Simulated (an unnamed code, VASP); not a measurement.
# CuPd2F: VASP beside the unnamed code

```
Cu Pd F
1.0
    -2.40037    2.40037    2.28419
     2.40037   -2.40037    2.28419
     2.40037    2.40037   -2.28419
Cu Pd F
1 2 1
Direct
  0.00000 0.00000 0.00000
  0.50000 0.00000 0.50000
  0.00000 0.50000 0.50000
  0.50000 0.50000 0.00000
```

Alike in both runs: task single point; functional PBE; k mesh 6 × 6 × 6; occupations gaussian, width 0.1 eV; collinear spin.

|  | VASP | unnamed code |
| --- | --- | --- |
| version | VASP 6.6.1 | unnamed code |
| potentials or method | VASP PAW PBE potentials, release 64 (Cu, Pd, F) | scalar-relativistic, plane waves, PAW |
| plane-wave cutoff (eV) | 520 | 420 |
| valence electrons in the cell | 38 | 62 |

```csv
,VASP,unnamed code,unnamed code less VASP
gap on the k mesh at the Fermi level (eV),none,none,-
pressure (GPa),27.6,28.1,+0.49
"traceless stress, the component that is largest in VASP (GPa)",25.70,26.75,+1.053
net moment per atom (μB),0.00,0.00,0.000
```

A gap of «none» marks a metal or a gap that the smearing closes. VASP's potentials hold 38 valence electrons a cell and the unnamed code's 62, so a difference there can come from the potentials and not from the codes. The unnamed code's warnings: seeded moment not kept.

Time and hardware:

- unnamed code: 14 s of wall time on 1 thread of an Intel Xeon Platinum 8259CL (Skylake/Cascade Lake), started by `dft run input.yaml --threads 1 --pin off --max-ram 2560MiB --backend cpu --events-out ev --progress --plain --runs-dir out`.

Each run was timed once on a shared host, so it is rough. A time includes anything else that the run computed. The unnamed code was a development build. These times show the scale of the cost.
